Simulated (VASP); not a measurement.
# SnS2 (P-3m1) in VASP: settings compared

The runs below take SnS2 through single point, with HSE06, r2SCAN.

Everything below comes from runs of VASP 6.6.1. Logs are shortened: lines on timing, memory, paths and dates and some standing lists are left out, and cuts for length are marked.

**1. The cell of the first run**

It takes space group P-3m1 (No. 164, trigonal). Conventional cell: a = 3.661 Å, b = 3.661 Å, c = 5.783 Å, α = 90.00°, β = 90.00°, γ = 120.00°. Within 3.4 Å of Sn (site symmetry -3m) lie 6 S at 2.57 Å. S (site symmetry 3m) has 3 Sn at 2.57 Å within 3.4 Å.

**2. Single point, HSE06 (uniaxial z strain -3.0%)**

Contents of POSCAR:

```
SnS2
1.0
    3.6607548065      0.0000000000      0.0000000000
   -1.8303774033      3.1703066595      0.0000000000
    0.0000000000      0.0000000000      5.7829274312
Sn S
1 2
Direct
    0.0000000000      0.0000000000      0.0000000000
    0.3333333333      0.6666666667      0.2523607814
    0.6666666667      0.3333333333      0.7476392186
```

Contents of INCAR.step1:

```
SYSTEM = SnS2
PREC = Accurate ; ENCUT = 400
EDIFF = 1E-5 ; ISMEAR = 0
SIGMA = 0.01 ; LREAL = .False.
LASPH = .True. ; NELM = 120
ALGO = Normal ; ISIF = 2
LWAVE = .True. ; NBANDS = 20
GGA = PE ; GGA_COMPAT = .False.
```

Contents of INCAR.step2:

```
SYSTEM = SnS2
PREC = Accurate ; ENCUT = 400
EDIFF = 1E-6 ; ISMEAR = 0
SIGMA = 0.01 ; LREAL = .False.
LASPH = .True. ; NELM = 120
ALGO = Normal ; ISIF = 2
LWAVE = .False. ; LCHARG = .True.
GGA = PE ; LHFCALC = .True.
HFSCREEN = 0.2079 ; PRECFOCK = Normal
LELF = .True. ; LVHAR = .True.
NBANDS = 20 ; ISTART = 1
GGA_COMPAT = .False.
```

Contents of KPOINTS:

```
regular mesh
0
Gamma
  6 6 4
  0 0 0
```

Potentials or basis: VASP PAW PBE potentials, release 64 (Sn_d, S).

Launch:

```console
$ cat potpaw_PBE.64/Sn_d/POTCAR potpaw_PBE.64/S/POTCAR > POTCAR
$ cp INCAR.step1 INCAR
$ mpirun -np 1 vasp_std > vasp.out
$ cp INCAR.step2 INCAR
$ mpirun -np 1 vasp_std > vasp.out
```

OUTCAR:

```text
SYSTEM = SnS2
   PREC = Accurate
   ENCUT = 400
   EDIFF = 1E-6
   ISMEAR = 0
   LREAL = .False.
   LASPH = .True.
   NELM = 120
   ISIF = 2
   GGA = PE
   LHFCALC = .True.
   HFSCREEN = 0.2079
   PRECFOCK = Normal
   ISTART = 1

 ion  position               nearest neighbor table
   1  0.000  0.000  0.000-   2 2.57   3 2.57   3 2.57   2 2.57   3 2.57   2 2.57
   2  0.333  0.667  0.252-   1 2.57   1 2.57   1 2.57
   3  0.667  0.333  0.748-   1 2.57   1 2.57   1 2.57

  LATTYP: Found a hexagonal cell.
 ALAT       =     3.6607548065
 C/A-ratio  =     1.5797090318

  Lattice vectors:

 A1 = (   3.6607548065,   0.0000000000,   0.0000000000)
 A2 = (  -1.8303774033,   3.1703066595,   0.0000000000)
 A3 = (   0.0000000000,   0.0000000000,   5.7829274312)

Analysis of symmetry for initial positions (statically):
=====================================================================
 Subroutine PRICEL returns:
 Original cell was already a primitive cell.

 Routine SETGRP: Setting up the symmetry group for a
 hexagonal supercell.

 Subroutine GETGRP returns: Found 12 space group operations
 (whereof 12 operations were pure point group operations)
 out of a pool of 24 trial point group operations.

The static configuration has the point symmetry D_3d.

Analysis of symmetry for dynamics (positions and initial velocities):
=====================================================================
 Subroutine PRICEL returns:
 Original cell was already a primitive cell.

 Routine SETGRP: Setting up the symmetry group for a
 hexagonal supercell.

 Subroutine GETGRP returns: Found 12 space group operations
 (whereof 12 operations were pure point group operations)
 out of a pool of 24 trial point group operations.

The dynamic configuration has the point symmetry D_3d.

 Subroutine INISYM returns: Found 12 space group operations
 (whereof 12 operations are pure point group operations),
 and found     1 'primitive' translations

----------------------------------------------------------------------------------------

                                     Primitive cell

  volume of cell :      67.1150

  direct lattice vectors                    reciprocal lattice vectors
     3.660754806  0.000000000  0.000000000     0.273167708  0.157713450  0.000000000
    -1.830377403  3.170306660  0.000000000     0.000000000  0.315426899  0.000000000
     0.000000000  0.000000000  5.782927431     0.000000000  0.000000000  0.172922799

  length of vectors
     3.660754806  3.660754807  5.782927431     0.315426899  0.315426899  0.172922799

  position of ions in fractional coordinates (direct lattice)
     0.000000000  0.000000000  0.000000000
     0.333333333  0.666666667  0.252360781
     0.666666667  0.333333333  0.747639219

  ion indices of the primitive-cell ions
   primitive index   ion index
                 1           1
                 2           2
                 3           3

----------------------------------------------------------------------------------------

 KPOINTS: regular mesh

Automatic generation of k-mesh.
 Grid dimensions read from file:
 generate k-points for:    6    6    4

 Generating k-lattice:

  Cartesian coordinates                     Fractional coordinates (reciprocal lattice)
     0.045527951  0.026285575  0.000000000     0.166666667  0.000000000  0.000000000
     0.000000000  0.052571150  0.000000000     0.000000000  0.166666667  0.000000000
     0.000000000  0.000000000  0.043230700     0.000000000  0.000000000  0.250000000

  Length of vectors
     0.052571150  0.052571150  0.043230700

  Shift w.r.t. Gamma in fractional coordinates (k-lattice)
     0.000000000  0.000000000  0.000000000

 Subroutine IBZKPT returns following result:
 ===========================================

 Found     24 irreducible k-points:

 Following reciprocal coordinates:
            Coordinates               Weight
  0.000000  0.000000  0.000000      1.000000
  0.166667  0.000000  0.000000      6.000000
  0.333333  0.000000  0.000000      6.000000
  0.500000  0.000000  0.000000      3.000000
  0.166667  0.166667  0.000000      6.000000
  0.333333  0.166667  0.000000     12.000000
[... 16 lines left out ...]
  0.333333  0.166667  0.500000     12.000000
  0.333333  0.333333  0.500000      2.000000
   k-points           NKPTS =     24   k-points in BZ     NKDIM =    144   number of bands    NBANDS=     20
   number of dos      NEDOS =    301   number of ions     NIONS =      3
   total plane-waves  NPLWV =  23040
   dimension x,y,z NGX =    24 NGY =   24 NGZ =   40
   dimension x,y,z NGXF=    48 NGYF=   48 NGZF=   80
   ions per type =               1   2
   NGX,Y,Z   is equivalent  to a cutoff of  10.90, 10.90, 11.50 a.u.
   NGXF,Y,Z  is equivalent  to a cutoff of  21.80, 21.80, 23.00 a.u.
 SYSTEM =  SnS2
   PREC   = accura    normal or accurate (medium, high low for compatibility)
   ISTART =      1    job   : 0-new  1-cont  2-samecut
   ICHARG =      0    charge: 1-file 2-atom 10-const
   ISPIN  =      1    spin polarized calculation?
   LNONCOLLINEAR =      F non collinear calculations
   LSORBIT =      F    spin-orbit coupling
   LASPH  =      T    aspherical Exc in radial PAW
   ENCUT  =  400.0 eV  29.40 Ry    5.42 a.u.   5.97  5.97  9.43*2*pi/ulx,y,z
   NELM   =    120;   NELMIN=  2; NELMDL=  0     # of ELM steps
   EDIFF  = 0.1E-05   stopping-criterion for ELM
   LREAL  =      F    real-space projection
   EDIFFG = 0.1E-04   stopping-criterion for IOM
   NSW    =      0    number of steps for IOM
   IBRION =     -1    ionic relax: 0-MD 1-quasi-New 2-CG
   NFREE  =      0    steps in history (QN), initial steepest desc. (CG)
   ISIF   =      2    stress and relaxation
   ISYM   =      3    0-nonsym 1-usesym 2-fastsym
   POTIM  = 0.5000    time-step for ionic-motion
   TEBEG  =    0.0;   TEEND  =   0.0 temperature during run
   PSTRESS=    0.0 pullay stress
   NELECT =      26.0000    total number of electrons
   NUPDOWN=      -1.0000    fix difference up-down
   EMIN   =  10.00;   EMAX   =-10.00  energy-range for DOS
   EFERMI =   0.00;   METHOD = LEGACY
   ISMEAR =     0;   SIGMA  =   0.01  broadening in eV -4-tet -1-fermi 0-gaus
   EFERMI_NEDOS =   21; number of points for ismear=-14 and -15
   IALGO  =     38    algorithm
   IMIX   =      1    mixing-type and parameters
     AMIX     =   0.40;   BMIX     =  1.00
     AMIX_MAG =   1.60;   BMIX_MAG =  1.00
  volume/ion in A,a.u.               =      22.37       150.97
  Fermi-wavevector in a.u.,A,eV,Ry     =   1.193418  2.255234 19.378063  1.424247
  Thomas-Fermi vector in A             =   2.329433
   LORBIT       =      0    0 simple, 1 ext, 2 COOP (PROOUT), +10 PAW based schemes
   GGA     = PE    functional components
   LHFCALC =     T    Hartree Fock is set to
   PRECFOCK=normal    Normal, Fast or Accurate (Low or Medium for compatibility)
   ENCUT4O =  -1.0   cutoff for four orbital integrals eV
   NKREDX  =     1    reduce k-point grid by
   NKREDY  =     1    reduce k-point grid by
   NKREDZ  =     1    reduce k-point grid by
   AEXX    =    0.2500 exact exchange contribution
   HFSCREEN=    0.2079 screening length (either q_TF or 0.3 A-1)
   HFSCREENC=   0.2079 screening length for correlation (either q_TF or 0.3 A-1)
   ENCUTFOCK=  -1.0 apply spherical cutoff to Coloumb kernel
   IVDW    =     0    specifies the selected vdW correction
   LEPSILON=     F    determine dielectric tensor
   LRPA    =     F    only Hartree local field effects (RPA)
 non-spin polarized calculation
 Gauss-broadening in eV      SIGMA  =   0.01
  energy-cutoff  :      400.00
  volume of cell :       67.12
 maximum number of plane-waves:      1236
  NGX = 18; NGY = 18; NGZ = 30

 number of electron      26.0000017 magnetization

 Free energy of the ion-electron system (eV)
  ---------------------------------------------------
  ext. energy  EPLUGINS =         0.00000000
  ---------------------------------------------------
  free energy    TOTEN  =       -16.16430245 eV

  energy without entropy =      -16.16430245  energy(sigma->0) =      -16.16430245

 E-fermi :   4.4157     XC(G=0):  -8.0419

 val. band max:        4.3118638272   @ k =   0.0000   0.0000   0.0000
 cond. band min:       6.5330449960   @ k =   0.5000   0.0000   0.2500
 fundamental gap:      2.2211811689
 Fermi energy:         4.4157418035

 k-point     1 :       0.0000    0.0000    0.0000
  band No.  band energies     occupation
      1     -18.6779      2.00000
      2     -18.6779      2.00000
      3     -18.6169      2.00000
      4     -18.5899      2.00000
      5     -18.5899      2.00000
      6     -10.9674      2.00000
[... 12 lines left out ...]
     19      14.9284      0.00000
     20      14.9284      0.00000

 k-point     2 :       0.1667    0.0000    0.0000
  band No.  band energies     occupation
      1     -18.6986      2.00000
      2     -18.6662      2.00000
      3     -18.6070      2.00000
      4     -18.5954      2.00000
      5     -18.5852      2.00000
      6     -10.6352      2.00000
[... 12 lines left out ...]
     19      14.2890      0.00000
     20      15.1761      0.00000

 k-point     3 :       0.3333    0.0000    0.0000
  band No.  band energies     occupation
      1     -18.7439      2.00000
      2     -18.6532      2.00000
      3     -18.6172      2.00000
      4     -18.5729      2.00000
      5     -18.5653      2.00000
      6      -9.7315      2.00000
[... 12 lines left out ...]
     19      14.7300      0.00000
     20      16.0780      0.00000

 k-point     4 :       0.5000    0.0000    0.0000
  band No.  band energies     occupation
      1     -18.7670      2.00000
      2     -18.6511      2.00000
      3     -18.6244      2.00000
      4     -18.5590      2.00000
      5     -18.5507      2.00000
      6      -8.9151      2.00000
[... 429 lines left out ...]
 k-point    23 :       0.3333    0.1667    0.5000
  band No.  band energies     occupation
      1     -18.7452      2.00000
      2     -18.6695      2.00000
      3     -18.6106      2.00000
      4     -18.5725      2.00000
      5     -18.5557      2.00000
      6      -8.8659      2.00000
[... 12 lines left out ...]
     19      14.6275      0.00000
     20      15.7008      0.00000

 k-point    24 :       0.3333    0.3333    0.5000
  band No.  band energies     occupation
      1     -18.7106      2.00000
      2     -18.7106      2.00000
      3     -18.5841      2.00000
      4     -18.5841      2.00000
      5     -18.5653      2.00000
      6      -8.2743      2.00000
[... 12 lines left out ...]
     19      15.0417      0.00000
     20      15.0433      0.00000

------------------------ aborting loop because EDIFF is reached ----------------------------------------

  FORCE on cell =-STRESS in cart. coord.  units (eV):
  Direction    XX          YY          ZZ          XY          YZ          ZX
  --------------------------------------------------------------------------------------
  -------------------------------------------------------------------------------------
  Total        0.0446745      0.0446745      0.3130273     -0.0000000      0.0000000      0.0000000
  in kB        1.0664748      1.0664748      7.4726238     -0.0000000      0.0000000      0.0000000
  external PRESSURE =       3.2018578 kB  Pullay stress =       0.0000000 kB

 VOLUME and BASIS-vectors are now :
 -----------------------------------------------------------------------------
  energy-cutoff  :      400.00
  volume of cell :       67.12
      direct lattice vectors                 reciprocal lattice vectors
     3.660754806  0.000000000  0.000000000     0.273167708  0.157713450  0.000000000
    -1.830377403  3.170306660  0.000000000     0.000000000  0.315426899  0.000000000
     0.000000000  0.000000000  5.782927431     0.000000000  0.000000000  0.172922799

 POSITION                                       TOTAL-FORCE (eV/Angst)
 -----------------------------------------------------------------------------------
      0.00000      0.00000      0.00000         0.000000      0.000000      0.000000
     -0.00000      2.11354      1.45938         0.000000      0.000000     -0.274011
      1.83038      1.05677      4.32354        -0.000000     -0.000000      0.274011
 -----------------------------------------------------------------------------------
    total drift:                               -0.000000     -0.000000      0.000002

  FREE ENERGIE OF THE ION-ELECTRON SYSTEM (eV)
  ---------------------------------------------------
  free  energy   TOTEN  =       -16.1643024544 eV

  energy  without entropy=      -16.1643024544  energy(sigma->0) =      -16.16430245
```

Run time: 85 min. Hardware: 1 thread of Oxide Virtual Turin-like, shared host; peak memory 0.25 GiB.

Results:

```yaml
Free_energy: -16.1643 eV
Pressure: 0.3 GPa
Largest_force: 0.274 eV/Å
Band_gap_on_the_k_mesh: 2.22 eV (least direct gap 2.75 eV)
```

Forces on the atoms (eV/Å):
```
Sn   0.000  0.000  0.000
S    0.000  0.000 -0.274
S    0.000  0.000  0.274
```

Caveat: the cell differs from its parent crystal (uniaxial z strain -3.0%); the PAW data sets were made with another functional, which shifts forces and pressure a little; spin-orbit coupling is left out, which moves the levels of the heavy elements; this functional lacks dispersion, which binds layers or chains, so the pressure and a relaxed spacing across them are unreliable. A k mesh can miss the band edges.

**3. Single point, r2SCAN, non-collinear spin, zero start, spin-orbit coupling (uniaxial z strain -1.0%)**

Contents of POSCAR:

```
SnS2
1.0
    3.6607548065      0.0000000000      0.0000000000
   -1.8303774033      3.1703066595      0.0000000000
    0.0000000000      0.0000000000      5.9021630483
Sn S
1 2
Direct
    0.0000000000      0.0000000000      0.0000000000
    0.3333333333      0.6666666667      0.2478387914
    0.6666666667      0.3333333333      0.7521612086
```

Contents of INCAR.step1:

```
PREC     = Accurate       # precision mode
ENCUT    = 550            # plane-wave cutoff, eV
ISMEAR   = 0              # smearing method
SIGMA    = 0.01           # smearing width, eV
LREAL    = F              # projectors in reciprocal space
LASPH    = T              # aspherical terms in the spheres
NELM     = 200            # most SCF steps
MAGMOM   = 0 0 0 0 0 0 0 0 0 # initial moments
LSORBIT  = T              # spin-orbit coupling
GGA_COMPAT= F            
NBANDS   = 39             # bands
GGA      = PE             # functional
ALGO     = Normal         # electronic algorithm
EDIFF    = 1E-5           # SCF threshold, eV
LWAVE    = T              # write WAVECAR
LCHARG   = F              # write CHGCAR
```

Contents of INCAR.step2:

```
PREC     = Accurate       # precision mode
ENCUT    = 550            # plane-wave cutoff, eV
EDIFF    = 1E-6           # SCF threshold, eV
ISMEAR   = 0              # smearing method
SIGMA    = 0.01           # smearing width, eV
LREAL    = F              # projectors in reciprocal space
LASPH    = T              # aspherical terms in the spheres
NELM     = 200            # most SCF steps
ALGO     = Normal         # electronic algorithm
ISIF     = 2              # what is computed and relaxed
LWAVE    = F              # write WAVECAR
LCHARG   = T              # write CHGCAR
MAGMOM   = 0 0 0 0 0 0 0 0 0 # initial moments
LORBIT   = 11             # projections on sites
LSORBIT  = T              # spin-orbit coupling
GGA_COMPAT= F            
LORBMOM  = T            
METAGGA  = R2SCAN         # meta-GGA
LMIXTAU  = T            
LVHAR    = T            
NBANDS   = 39             # bands
ISTART   = 1
```

Contents of KPOINTS:

```
Automatic mesh
0
Gamma
  12 12 4
```

Potentials or basis: VASP PAW PBE potentials, release 64 (Sn_d, S).

Launch:

```console
$ cat potpaw_PBE.64/Sn_d/POTCAR potpaw_PBE.64/S/POTCAR > POTCAR
$ cp INCAR.step1 INCAR
$ mpirun -np 1 vasp_ncl > vasp.out
$ cp INCAR.step2 INCAR
$ mpirun -np 1 vasp_ncl > vasp.out
```

Wall time 58 min (1 thread of Oxide Virtual Turin-like, shared host); peak memory 0.55 GiB.

It converged, with:

```
Free energy                                           : -42.2582 eV
Pressure                                              : 1.0 GPa
Largest force                                         : 0.040 eV/Å
Net moment                                            : 0.00 μB per cell
Valence electrons inside the program's atomic spheres : Sn 12.21; S 3.72
```

Forces in eV/Å, atoms in the order of the input:
```
Sn   0.000  0.000  0.000
S    0.000  0.000 -0.040
S    0.000  0.000  0.040
```

Stress tensor (GPa, compression positive):
```
0.95 0.00 0.00
0.00 0.95 0.00
0.00 0.00 1.12
```

Moments on the atoms (μB; x, y, z):
```
Sn  0.00 0.00 0.00
S   0.00 0.00 0.00
S   0.00 0.00 0.00
```

Caveat: the cell differs from its parent crystal (uniaxial z strain -1.0%); the PAW data sets were made with another functional, which shifts forces and pressure a little.
